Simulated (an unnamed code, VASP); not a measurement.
**One calculation of GaP4, two programs**

```xyz
10
Lattice="5.8527 0.0000 0.0000 0.0000 5.8527 0.0000 0.0000 0.0000 5.8527" Properties=species:S:1:pos:R:3 pbc="T T T"
Ga    0.0000    0.0000    0.0000
Ga    2.9263    2.9263    2.9263
P     1.9855    1.9855    1.9855
P     3.8672    3.8672    1.9855
P     3.8672    1.9855    3.8672
P     1.9855    3.8672    3.8672
P     4.9118    4.9118    0.9409
P     0.9409    0.9409    0.9409
P     4.9118    0.9409    4.9118
P     0.9409    4.9118    4.9118
```

Alike in both runs: task single point; functional PBE; k mesh 4 × 4 × 4; occupations gaussian, width 0.1 eV; no spin polarisation.

|  | VASP | unnamed code |
| --- | --- | --- |
| version | VASP 6.6.1 | unnamed code |
| potentials or method | VASP PAW PBE potentials, release 64 (Ga_d, P) | scalar-relativistic, plane waves, PAW |
| plane-wave cutoff (eV) | 520 | 420 |
| valence electrons in the cell | 66 | 66 |

|  | VASP | unnamed code | unnamed code less VASP |
| --- | --- | --- | --- |
| gap on the k mesh at the Fermi level (eV) | none | none | - |
| rms of the force components (eV/Å) | 12.913 | 12.449 | -0.4641 |

Atom by atom the forces differ by 0.464 eV/Å (rms over components). A gap of «none» marks a metal or a gap that the smearing closes. The functional is the same, so the differences come from potentials, cutoffs and numerics.

Cost of the runs:

|  | VASP | unnamed code |
| --- | --- | --- |
| wall time | not given | 7.7 s |
| run on | 1 core | 1 thread |
| processor | Intel Xeon Platinum 8488C (Sapphire Rapids) | Arm Neoverse V1 |
| launch command | `mpirun -np 1 vasp_std > vasp.out` | `dft run input.yaml --threads 1 --pin off --max-ram 2560MiB --backend cpu --events-out ev --progress --plain --runs-dir out` |

Each time is that of a single run on a host shared with other jobs, which can slow it. A time includes anything else that the run computed. The unnamed code was a development build.
